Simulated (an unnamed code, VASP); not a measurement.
**RbNbP2: VASP beside the unnamed code**

```
CELL_PARAMETERS angstrom
3.61599 0.00000 0.00000
-1.80799 3.13154 0.00000
0.00000 0.00000 8.21035
ATOMIC_POSITIONS crystal
Rb 0.00000 0.00000 0.00000
Nb 0.00000 0.00000 0.50000
P 0.33333 0.66667 0.68024
P 0.66667 0.33333 0.31976
```

Alike in both runs: task single point; functional PBE; k mesh 6 × 6 × 2; occupations gaussian, width 0.1 eV; collinear spin.

```csv
,VASP,unnamed code
version,VASP 6.6.1,unnamed code
potentials or method,"VASP PAW PBE potentials, release 64 (Rb_sv, Nb_sv, P)","scalar-relativistic, plane waves, PAW"
plane-wave cutoff (eV),520,420
valence electrons in the cell,32,32
```

```csv
,VASP,unnamed code,unnamed code less VASP
gap on the k mesh at the Fermi level (eV),none,none,-
pressure (GPa),-0.1,0.0,+0.08
rms of the force components (eV/Å),0.008,0.001,-0.0065
net moment per atom (μB),0.00,0.00,0.000
```

Atom by atom the forces differ by 0.009 eV/Å (rms over components). A gap of «none» marks a metal or a gap that the smearing closes. The unnamed code's warnings: seeded moment not kept.

The k mesh is coarse, so the values compare programs but aren't converged.

Cost of the runs:

|  | VASP | unnamed code |
| --- | --- | --- |
| wall time | not given | 8 s |
| run on | 1 core | 1 thread |
| processor | virtual AMD Turin | Arm Neoverse V1 |
| launch command | `mpirun -np 1 vasp_std > vasp.out` | `dft run input.yaml --threads 1 --pin off --max-ram 2048MiB --backend cpu --events-out ev --progress --plain --runs-dir out` |

Each time is that of a single run on a host shared with other jobs, which can slow it. A time includes anything else that the run computed. The unnamed code was a development build.
